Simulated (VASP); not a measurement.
Write the native input for VASP 6.6.1 that does the following.

| Quantity | Value |
| --- | --- |
| Task | single point |
| Functional | BLYP |
| Potentials or basis | VASP PAW PBE potentials, release 64 (Pa) |
| Cutoff | 500 eV |
| k mesh | 7 × 7 × 6 |
| Occupations | fermi-dirac, width 0.1 eV |
| Spin | no spin polarisation |
| Dipole correction | no |
| Further INCAR settings | ALGO = Normal; EDIFF = 1e-06; NBANDS = 12 |

The structure of Pa lies in POSCAR:

```
Pa
1.0
   -1.9715574563      1.9751550723      1.6028501561
    1.9751550723     -1.9715574563      1.6028501561
    1.9694394236      1.9694394236     -1.5984892410
Pa
1
Direct
    0.0000000000      0.0000000000      0.0000000000
```

The input as run:

INCAR

```
  PREC = Accurate
  ENCUT = 500
  EDIFF = 1E-6
  ISMEAR = -1
  SIGMA = 0.1
  LREAL = False
  LASPH = True
  NELM = 200
  ALGO = Normal
  ISIF = 2
  LWAVE = False
  LCHARG = True
  GGA = B5
  ALDAX = 1.0
  AGGAX = 1.0
  AGGAC = 1.0
  ALDAC = 0.0
  LELF = True
  LVHAR = True
  NBANDS = 12
  GGA_COMPAT = False
  LMAXMIX = 6
```

KPOINTS

```
Automatic mesh
0
Gamma
  7 7 6
```

Potentials or basis: VASP PAW PBE potentials, release 64 (Pa).

Launch:

```sh
$ cat potpaw_PBE.64/Pa/POTCAR > POTCAR
$ mpirun -np 1 vasp_std > vasp.out
```

It gave:

```yaml
Pressure: 7.4 GPa
Band_gap_on_the_k_mesh: zero (an odd number of electrons rules out a gap without spin polarisation)
```

Caveat: the k points lie up to 0.38 Å⁻¹ apart, too coarse for converged energies and pressures of a metal; the PAW data sets were made with another functional, which shifts forces and pressure a little; spin-orbit coupling is left out, which moves the levels of the heavy elements.

Run time: 27 s on 1 thread of AMD EPYC 7R13 Processor (Zen 3), on a shared host, peak memory 0.14 GiB.
